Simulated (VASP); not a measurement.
Set up this calculation in VASP 6.6.1, as the native input.

| Property | Result |
| --- | --- |
| Task | relaxation of cell and atoms |
| Functional | PBE |
| Potentials or basis | VASP PAW PBE potentials, release 64 (Sr_sv, Zr_sv, O) |
| Cutoff | 600 eV |
| k mesh | 3 × 3 × 2 |
| Occupations | gaussian, width 0.15 eV |
| Spin | no spin polarisation |
| Dipole correction | no |
| Further INCAR settings | ALGO = Normal; EDIFF = 1e-07; IBRION = 2; EDIFFG = -0.08; NSW = 36; ISIF = 3 |

The structure of SrZr2O3 lies in POSCAR:

```
SrZr2O3
1.0
    3.6531104600      0.0000000000      0.0000000000
    0.0000000000      3.6531104600      0.0000000000
    0.0000000000      0.0000000000      8.0090799200
Sr Zr O
1 2 3
Direct
    0.5000000000      0.5000000000      0.0000000000
    0.0000000000      0.0000000000      0.3333494100
    0.0000000000      0.0000000000      0.6666505900
    0.0000000000      0.5000000000      0.5000000000
    0.5000000000      0.0000000000      0.5000000000
    0.5000000000      0.5000000000      0.5000000000
```

The cell was generated, and may not be a known phase.

One way to write it, as run:

INCAR

```
SYSTEM = SrZr2O3
  PREC = Accurate
  ENCUT = 600
  EDIFF = 1E-7
  ISMEAR = 0
  SIGMA = 0.15
  LREAL = .FALSE.
  LASPH = .TRUE.
  NELM = 120
  ALGO = Normal
  ISIF = 3
  LWAVE = .FALSE.
  LCHARG = .FALSE.
  GGA = PE
  IBRION = 2
  NSW = 36
  EDIFFG = -0.08
  GGA_COMPAT = .FALSE.
  NELMIN = 4
```

KPOINTS

```
regular mesh
0
G
  3 3 2
  0 0 0
```

Potentials or basis: VASP PAW PBE potentials, release 64 (Sr_sv, Zr_sv, O).

Launch:

```console
$ cat potpaw_PBE.64/Sr_sv/POTCAR potpaw_PBE.64/Zr_sv/POTCAR potpaw_PBE.64/O/POTCAR > POTCAR
$ mpirun -np 1 vasp_std > vasp.out
```

Results of the run:

```json
{
 "Relaxed volume": "21.39 Å³/atom",
 "Relaxed cell": "a = 3.874 Å, b = 3.874 Å, c = 8.552 Å, α = 90.00°, β = 90.00°, γ = 90.00°",
 "Space group after relaxing (to 0.1 Å)": "P4/mmm (No. 123)",
 "Energy gained by relaxing": "147.0 meV/atom",
 "Ionic steps": "15",
 "Pressure after relaxing": "0.1 GPa",
 "Largest force after relaxing": "0.052 eV/Å",
 "Band gap on the k mesh": "zero (bands 26 and 27 overlap by 1.22 eV)"
}
```

Caveat: the k points lie up to 0.54 Å⁻¹ apart in the final cell, too coarse for converged energies and pressures of a metal; the volume moved by over 15 % at a fixed basis, so the end points are rough; the relaxation stopped at a loose force limit of 0.08 eV/Å, so its end isn't a converged minimum.

It took 9 min on 1 thread of Intel Xeon 8481C (shared host), peak memory 0.26 GiB.
